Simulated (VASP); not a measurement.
# GaP (F-43m) in VASP: single point with PBE

Aim: the single point of GaP with PBE.

Program: VASP 6.6.1. These are calculated values, not measurements. Logs are shortened: lines on timing, memory, paths and dates and some standing lists are left out, and cuts for length are marked.

### Step 1. The cell of the first run

The structure is cubic, space group F-43m (No. 216). Conventional cell: a = 5.452 Å, b = 5.452 Å, c = 5.452 Å, α = 90.00°, β = 90.00°, γ = 90.00°. Ga (site symmetry -43m) has 4 P at 2.36 Å within 3.1 Å. Within 3.1 Å of P (site symmetry -43m) lie 4 Ga at 2.36 Å.

### Step 2. Single point, PBE

Input file INCAR:

```
SYSTEM = GaP
  PREC = Accurate
  ENCUT = 500
  EDIFF = 1E-6
  ISMEAR = 0
  SIGMA = 0.01
  LREAL = .FALSE.
  LASPH = .TRUE.
  NELM = 120
  ALGO = Normal
  ISIF = 2
  LWAVE = .FALSE.
  LCHARG = .FALSE.
  GGA = PE
  NBANDS = 46
  GGA_COMPAT = .FALSE.
```

Input file KPOINTS:

```
regular mesh
0
G
  3 3 3
  0 0 0
```

Input file POSCAR:

```
GaP
1.0
    5.4516250000      0.0000000000      0.0000000000
    0.0000000000      0.0000000000     -5.4516250000
    0.0000000000      5.4516250000      0.0000000000
Ga P
4 4
Direct
    0.0000000000      0.0000000000      0.0000000000
    0.0000000000      0.5000000000      0.5000000000
    0.5000000000      0.0000000000      0.5000000000
    0.5000000000      0.5000000000      0.0000000000
    0.2500000000      0.2500000000      0.2500000000
    0.2500000000      0.7500000000      0.7500000000
    0.7500000000      0.2500000000      0.7500000000
    0.7500000000      0.7500000000      0.2500000000
```

Potentials or basis: VASP PAW PBE potentials, release 64 (Ga_d, P).

Command:

```bash
cat potpaw_PBE.64/Ga_d/POTCAR potpaw_PBE.64/P/POTCAR > POTCAR
mpirun -np 1 vasp_std > vasp.out
```

OUTCAR:

```text
SYSTEM = GaP
   PREC = Accurate
   ENCUT = 500
   EDIFF = 1E-6
   ISMEAR = 0
   LREAL = .FALSE.
   LASPH = .TRUE.
   NELM = 120
   ISIF = 2
   GGA = PE

 ion  position               nearest neighbor table
   1  0.000  0.000  0.000-   5 2.36   6 2.36   7 2.36   8 2.36
   2  0.000  0.500  0.500-   5 2.36   6 2.36   7 2.36   8 2.36
   3  0.500  0.000  0.500-   5 2.36   6 2.36   7 2.36   8 2.36
   4  0.500  0.500  0.000-   5 2.36   6 2.36   7 2.36   8 2.36
   5  0.250  0.250  0.250-   1 2.36   2 2.36   3 2.36   4 2.36
   6  0.250  0.750  0.750-   1 2.36   2 2.36   3 2.36   4 2.36
   7  0.750  0.250  0.750-   1 2.36   2 2.36   3 2.36   4 2.36
   8  0.750  0.750  0.250-   1 2.36   2 2.36   3 2.36   4 2.36

  LATTYP: Found a simple cubic cell.
 ALAT       =     5.4516250000

  Lattice vectors:

 A1 = (   5.4516250000,   0.0000000000,   0.0000000000)
 A2 = (   0.0000000000,   0.0000000000,  -5.4516250000)
 A3 = (   0.0000000000,   5.4516250000,   0.0000000000)

Analysis of symmetry for initial positions (statically):
=====================================================================
 Subroutine PRICEL returns following result:

  LATTYP: Found a face centered cubic cell.
 ALAT       =     5.4516250000

  Lattice vectors:

 A1 = (   2.7258125000,   0.0000000000,   2.7258125000)
 A2 = (   2.7258125000,   2.7258125000,   0.0000000000)
 A3 = (   0.0000000000,   2.7258125000,   2.7258125000)

   4 primitive cells build up your supercell.

 Routine SETGRP: Setting up the symmetry group for a
 simple cubic supercell.

 Subroutine GETGRP returns: Found 24 space group operations
 (whereof 24 operations were pure point group operations)
 out of a pool of 48 trial point group operations.

The static configuration has the point symmetry T_d .

Analysis of symmetry for dynamics (positions and initial velocities):
=====================================================================
 Subroutine PRICEL returns following result:

  LATTYP: Found a face centered cubic cell.
 ALAT       =     5.4516250000

  Lattice vectors:

 A1 = (   2.7258125000,   0.0000000000,   2.7258125000)
[... 89 lines left out ...]
   ENCUT  =  500.0 eV  36.75 Ry    6.06 a.u.   9.94  9.94  9.94*2*pi/ulx,y,z
   NELM   =    120;   NELMIN=  2; NELMDL= -5     # of ELM steps
   EDIFF  = 0.1E-05   stopping-criterion for ELM
   LREAL  =      F    real-space projection
   EDIFFG = 0.1E-04   stopping-criterion for IOM
   NSW    =      0    number of steps for IOM
   IBRION =     -1    ionic relax: 0-MD 1-quasi-New 2-CG
   NFREE  =      0    steps in history (QN), initial steepest desc. (CG)
   ISIF   =      2    stress and relaxation
   ISYM   =      2    0-nonsym 1-usesym 2-fastsym
   POTIM  = 0.5000    time-step for ionic-motion
   TEBEG  =    0.0;   TEEND  =   0.0 temperature during run
   PSTRESS=    0.0 pullay stress
   NELECT =      72.0000    total number of electrons
   NUPDOWN=      -1.0000    fix difference up-down
   EMIN   =  10.00;   EMAX   =-10.00  energy-range for DOS
   EFERMI =   0.00;   METHOD = LEGACY
   ISMEAR =     0;   SIGMA  =   0.01  broadening in eV -4-tet -1-fermi 0-gaus
   EFERMI_NEDOS =   21; number of points for ismear=-14 and -15
   IALGO  =     38    algorithm
   IMIX   =      4    mixing-type and parameters
     AMIX     =   0.40;   BMIX     =  1.00
     AMIX_MAG =   1.60;   BMIX_MAG =  1.00
  volume/ion in A,a.u.               =      20.25       136.67
  Fermi-wavevector in a.u.,A,eV,Ry     =   1.249280  2.360796 21.234610  1.560700
  Thomas-Fermi vector in A             =   2.383328
   LORBIT       =      0    0 simple, 1 ext, 2 COOP (PROOUT), +10 PAW based schemes
   GGA     = PE    functional components
   LHFCALC =     F    Hartree Fock is set to
   AEXX    =    0.0000 exact exchange contribution
   IVDW    =     0    specifies the selected vdW correction
   LEPSILON=     F    determine dielectric tensor
   LRPA    =     F    only Hartree local field effects (RPA)
 non-spin polarized calculation
 Gauss-broadening in eV      SIGMA  =   0.01
  energy-cutoff  :      500.00
  volume of cell :      162.02
 maximum number of plane-waves:      4128
 NGX is ok and might be reduce to    40

 number of electron      72.0000104 magnetization

 Free energy of the ion-electron system (eV)
  ---------------------------------------------------
  ext. energy  EPLUGINS =         0.00000000
  ---------------------------------------------------
  free energy    TOTEN  =       -36.39832351 eV

  energy without entropy =      -36.39832351  energy(sigma->0) =      -36.39832351

 E-fermi :   4.7145     XC(G=0):  -9.8265

 val. band max:        4.6544021676   @ k =   0.0000   0.0000   0.0000
 cond. band min:       6.3054314129   @ k =   0.0000   0.0000   0.0000
 fundamental gap:      1.6510292454
 Fermi energy:         4.7145475422

 k-point     1 :       0.0000    0.0000    0.0000
  band No.  band energies     occupation
      1     -10.0223      2.00000
      2     -10.0223      2.00000
      3     -10.0223      2.00000
      4      -9.9053      2.00000
      5      -9.9053      2.00000
      6      -9.9053      2.00000
[... 185 lines left out ...]
     45       9.4658      0.00000
     46      10.5240      0.00000

------------------------ aborting loop because EDIFF is reached ----------------------------------------

  FORCE on cell =-STRESS in cart. coord.  units (eV):
  Direction    XX          YY          ZZ          XY          YZ          ZX
  --------------------------------------------------------------------------------------
  -------------------------------------------------------------------------------------
  Total        2.4815092      2.4815092      2.4815092      0.0000000      0.0000000     -0.0000000
  in kB       24.5385299     24.5385299     24.5385299      0.0000000      0.0000000     -0.0000000
  external PRESSURE =      24.5385299 kB  Pullay stress =       0.0000000 kB

 VOLUME and BASIS-vectors are now :
 -----------------------------------------------------------------------------
  energy-cutoff  :      500.00
  volume of cell :      162.02
      direct lattice vectors                 reciprocal lattice vectors
     5.451625000  0.000000000  0.000000000     0.183431546  0.000000000  0.000000000
     0.000000000  0.000000000 -5.451625000     0.000000000  0.000000000 -0.183431546
     0.000000000  5.451625000  0.000000000     0.000000000  0.183431546  0.000000000

 POSITION                                       TOTAL-FORCE (eV/Angst)
 -----------------------------------------------------------------------------------
      0.00000      0.00000      0.00000        -0.000000     -0.000000     -0.000000
      0.00000      2.72581     -2.72581        -0.000000     -0.000000     -0.000000
      2.72581      2.72581      0.00000        -0.000000     -0.000000      0.000000
      2.72581      0.00000     -2.72581        -0.000000     -0.000000      0.000000
      1.36291      1.36291     -1.36291         0.000000      0.000000      0.000000
      1.36291      4.08872     -4.08872         0.000000      0.000000      0.000000
      4.08872      4.08872     -1.36291         0.000000      0.000000      0.000000
      4.08872      1.36291     -4.08872         0.000000      0.000000      0.000000
 -----------------------------------------------------------------------------------
    total drift:                               -0.000000     -0.000000      0.000000

  FREE ENERGIE OF THE ION-ELECTRON SYSTEM (eV)
  ---------------------------------------------------
  free  energy   TOTEN  =       -36.3983235065 eV

  energy  without entropy=      -36.3983235065  energy(sigma->0) =      -36.39832351
```

OSZICAR:

```text
N       E                     dE             d eps       ncg     rms          rms(c)
DAV:   1     0.649711898943E+03    0.64971E+03   -0.32138E+04   392   0.229E+03
DAV:   2     0.759137137435E+02   -0.57380E+03   -0.55617E+03   384   0.599E+02
DAV:   3    -0.295555464674E+02   -0.10547E+03   -0.10063E+03   426   0.175E+02
DAV:   4    -0.372536972910E+02   -0.76982E+01   -0.76362E+01   444   0.450E+01
DAV:   5    -0.374856983601E+02   -0.23200E+00   -0.23167E+00   482   0.785E+00    0.861E+00
DAV:   6    -0.364903313094E+02    0.99537E+00   -0.18757E+00   538   0.146E+01    0.530E+00
DAV:   7    -0.363947163178E+02    0.95615E-01   -0.92311E-01   414   0.374E+00    0.216E+00
DAV:   8    -0.363998437956E+02   -0.51275E-02   -0.18435E-01   502   0.440E+00    0.298E-01
DAV:   9    -0.363975734732E+02    0.22703E-02   -0.31188E-02   528   0.241E+00    0.101E-01
DAV:  10    -0.363979744434E+02   -0.40097E-03   -0.39882E-03   436   0.422E-01    0.616E-02
DAV:  11    -0.363983286027E+02   -0.35416E-03   -0.10027E-03   494   0.133E-01    0.604E-02
DAV:  12    -0.363983332153E+02   -0.46127E-05   -0.54720E-05   556   0.617E-02    0.420E-02
DAV:  13    -0.363983225576E+02    0.10658E-04   -0.51810E-05   496   0.631E-02    0.155E-02
DAV:  14    -0.363983236744E+02   -0.11168E-05   -0.78147E-06   378   0.139E-02    0.742E-03
DAV:  15    -0.363983235065E+02    0.16788E-06   -0.91558E-07   244   0.712E-03
   1 F= -.36398324E+02 E0= -.36398324E+02  d E =-.122093E-18
```

Run time: 31 s. Hardware: 1 thread of Intel Xeon (Emerald Rapids), shared host; peak memory 0.23 GiB.

What came out:

```
Free energy            : -36.3983 eV
Pressure               : 2.5 GPa
Band gap on the k mesh : 1.65 eV
```

Caveat: an odd mesh through Γ misses points on the zone boundary, where band edges can lie.
